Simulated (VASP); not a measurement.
Input of a VASP 6.6.1 run:

INCAR

```
  ALGO = Normal
  EDIFF = 1E-7
  ENCUT = 520
  GGA = PE
  ISIF = 2
  ISMEAR = 0
  LASPH = T
  LCHARG = T
  LELF = T
  LREAL = F
  LVHAR = T
  LWAVE = F
  NBANDS = 16
  NELM = 80
  PREC = Accurate
  SIGMA = 0.1
```

Contents of KPOINTS:

```
k-points
0
Gamma
  12 12 10
```

Contents of POSCAR:

```
Mg2SO
1.0
    4.4790464564      0.0000000000      0.0000000000
   -2.2395232282      3.8789680160      0.0000000000
    0.0000000000      0.0000000000      4.3642962992
Mg S O
2 1 1
Direct
    0.3333333333      0.6666666667      0.0000000000
    0.6666666667      0.3333333333      0.0000000000
    0.0000000000      0.0000000000      0.5000000000
    0.0000000000      0.0000000000      0.0000000000
```

Potentials or basis: VASP PAW PBE potentials, release 64 (Mg, S, O).

Launch:

```console
$ cat potpaw_PBE.64/Mg/POTCAR potpaw_PBE.64/S/POTCAR potpaw_PBE.64/O/POTCAR > POTCAR
$ mpirun -np 1 vasp_std > vasp.out
```

Task: Estimate the pressure.

Result: -0.1 GPa.

Task: Estimate the band gap on the k mesh.

Result: Zero (bands 8 and 9 overlap by 0.96 eV).

Time and hardware: the PBE single point behind this (4 atoms in its input) took 2 min on one MPI rank of Intel Xeon Platinum 8375C (Ice Lake). The host was shared with other jobs, which can slow a run.
